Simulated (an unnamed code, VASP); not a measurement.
## One calculation of Ga2Cu, two programs

```xyz
3
Lattice="2.7918 0.0000 0.0000 0.0000 2.7918 0.0000 0.0000 0.0000 5.7601" Properties=species:S:1:pos:R:3 pbc="T T T"
Ga    1.3959    1.3959    1.6992
Ga    1.3959    1.3959    4.0609
Cu    0.0000    0.0000    0.0000
```

Change from the starting cell: volume scaled by 0.96.

Alike in both runs: task single point; functional PBEsol; k mesh 14 × 14 × 7; occupations fermi-dirac, width 0.08 eV; no spin polarisation.

|  | VASP | unnamed code |
| --- | --- | --- |
| version | VASP 6.6.1 | unnamed code |
| potentials or method | VASP PAW PBE potentials, release 64 (Ga_d, Cu), cutoff 520 eV | all-electron LAPW, scalar-relativistic |

```csv
,VASP,unnamed code,unnamed code less VASP
pressure (GPa),0.2,0.0,-0.22
"traceless stress, the component that is largest in VASP (GPa)",3.09,2.94,-0.144
rms of the force components (eV/Å),0.501,0.510,+0.0085
```

VASP's potentials were made for PBE, not for PBEsol. Atom by atom the forces differ by 0.009 eV/Å (rms over components). The unnamed code ran all-electron here, and VASP with PAW potentials.

Time and hardware:

- unnamed code: 69 s of wall time on 1 thread of an AMD EPYC 7R43 (Zen 3), started by `dft run input.yaml --threads 1 --pin off --max-ram 4096MiB --backend cpu --events-out ev --progress --plain --runs-dir out`.

Each time is that of a single run on a shared host, so it is rough. A run may also have computed things that aren't shown. The unnamed code was a development build.
